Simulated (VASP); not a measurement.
Set up this calculation in VASP 6.6.1, as the native input.

| Quantity | Value |
| --- | --- |
| Task | single point |
| Functional | PBE-based global hybrid with 50 % exact exchange |
| Potentials or basis | VASP PAW PBE potentials, release 64 (Pb_d, F) |
| Cutoff | 520 eV |
| k mesh | 5 × 5 × 5 |
| Occupations | fermi-dirac, width 0.05 eV |
| Spin | no spin polarisation |
| Dipole correction | no |
| Grid for exact exchange (PRECFOCK) | Normal |
| Share of exact exchange | 0.5 |
| Further INCAR settings | ALGO = Normal; EDIFF = 1e-06; NBANDS = 21 |

Crystal: PbF2.

```
CELL_PARAMETERS angstrom
0.00000 2.96366 2.96366
2.96366 0.00000 2.96366
2.96366 2.96366 0.00000
ATOMIC_POSITIONS crystal
Pb 0.00000 0.00000 0.00000
F 0.75000 0.75000 0.75000
F 0.25000 0.25000 0.25000
```

One way to write it, as run:

POSCAR

```
PbF2
1.0
    0.0000000000      2.9636600000      2.9636600000
    2.9636600000      0.0000000000      2.9636600000
    2.9636600000      2.9636600000      0.0000000000
Pb F
1 2
Direct
    0.0000000000      0.0000000000      0.0000000000
    0.7500000000      0.7500000000      0.7500000000
    0.2500000000      0.2500000000      0.2500000000
```

INCAR.step1

```
SYSTEM = PbF2
  ALGO = Normal
  EDIFF = 1E-5
  ENCUT = 520
  GGA = PE
  GGA_COMPAT = .FALSE.
  ISIF = 2
  ISMEAR = -1
  LASPH = .TRUE.
  LREAL = .FALSE.
  LWAVE = .TRUE.
  NBANDS = 21
  NELM = 120
  PREC = Accurate
  SIGMA = 0.05
```

INCAR.step2

```
SYSTEM = PbF2
  AEXX = 0.5
  ALGO = Normal
  EDIFF = 1E-6
  ENCUT = 520
  GGA = PE
  GGA_COMPAT = .FALSE.
  ISIF = 2
  ISMEAR = -1
  ISTART = 1
  LASPH = .TRUE.
  LCHARG = .TRUE.
  LELF = .TRUE.
  LHFCALC = .TRUE.
  LREAL = .FALSE.
  LVHAR = .TRUE.
  LWAVE = .FALSE.
  NBANDS = 21
  NELM = 120
  PREC = Accurate
  PRECFOCK = Normal
  SIGMA = 0.05
```

KPOINTS

```
k-points
0
G
  5 5 5
  0 0 0
```

Potentials or basis: VASP PAW PBE potentials, release 64 (Pb_d, F).

Command:

```console
$ cat potpaw_PBE.64/Pb_d/POTCAR potpaw_PBE.64/F/POTCAR > POTCAR
$ cp INCAR.step1 INCAR
$ mpirun -np 1 vasp_std > vasp.out
$ cp INCAR.step2 INCAR
$ mpirun -np 1 vasp_std > vasp.out
```

Results of the run:

| Property | Result |
| --- | --- |
| Pressure | -0.9 GPa |
| Band gap on the k mesh | 8.63 eV (least direct gap 8.91 eV) |

Caveat: the PAW data sets were made with another functional, which shifts forces and pressure a little; spin-orbit coupling is left out, which moves the levels of the heavy elements; an odd mesh through Γ misses points on the zone boundary, where band edges can lie.

It took 65 min on 1 thread of Oxide Virtual Turin-like Processor (shared host), peak memory 0.17 GiB.
